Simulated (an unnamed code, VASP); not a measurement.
**AgCl: VASP beside the unnamed code**

File INCAR:

```
ALGO = Normal
EDIFF = 1E-7
ENCUT = 520
GGA = PE
GGA_COMPAT = False
ISIF = 2
ISMEAR = -1
LASPH = True
LCHARG = False
LMAXMIX = 4
LORBIT = 11
LORBMOM = True
LREAL = False
LSORBIT = True
LWAVE = False
MAGMOM = 0 0 0 0 0 0
NBANDS = 30
NELM = 150
PREC = Accurate
SIGMA = 0.02
```

The input KPOINTS:

```
k-points
0
Gamma
  8 8 8
```

Contents of POSCAR:

```
AgCl
1.0
    3.3955880235      0.0000000000      0.0000000000
    0.0000000000      3.3955880235      0.0000000000
    0.0000000000      0.0000000000      3.3955880235
Ag Cl
1 1
Direct
    0.0000000000      0.0000000000      0.0000000000
    0.5000000000      0.5000000000      0.5000000000
```

Input for the unnamed code:

```yaml
crystal:
  lattice:
    - [3.3955880235, 0.0, 0.0]
    - [0.0, 3.3955880235, 0.0]
    - [0.0, 0.0, 3.3955880235]
  atoms:
    - { symbol: Ag, position: [0.0, 0.0, 0.0] }
    - { symbol: Cl, position: [0.5, 0.5, 0.5] }
kpoints:
  mp_grid: { grid: [8, 8, 8] }
  band_path:
    path:
      - [0.0, 0.0, 0.0]
      - [0.0, 0.5, 0.0]
      - [0.5, 0.5, 0.0]
      - [0.5, 0.5, 0.5]
      - [0.0, 0.0, 0.5]
    npoints: 1
hamiltonian:
  xc: pbe
scf:
  occupations: { method: fermi_dirac, width: 0.02 }
  n_extra_bands: 8
magnetization:
  noncollinear: true
  spin_orbit: true
output:
  forces: true
  stress: true
  eigenvalues: true
```

Alike in both runs: task single point; functional PBE; k mesh 8 × 8 × 8; occupations fermi-dirac, width 0.02 eV; non-collinear spin, spin-orbit coupling.

```csv
,VASP,unnamed code
version,VASP 6.6.1,unnamed code
potentials or method,"VASP PAW PBE potentials, release 64 (Ag, Cl)","plane waves, PAW"
plane-wave cutoff (eV),520,420
valence electrons in the cell,18,26
```

|  | VASP | unnamed code | unnamed code less VASP |
| --- | --- | --- | --- |
| pressure (GPa) | 1.4 | 1.6 | +0.14 |

VASP's potentials hold 18 valence electrons a cell and the unnamed code's 26, so a difference there can come from the potentials and not from the codes.

Run times:

- unnamed code: 19 s of wall time on 2 threads (processor not recorded), started by `dft run input.yaml --threads 2 --pin off --max-ram 2211MiB --backend cpu --events-out ev --progress --plain --runs-dir out`.

Each run was timed once on a shared host, so it is rough. A run may also have computed things that aren't shown. The unnamed code was a development build. These times show the scale of the cost.
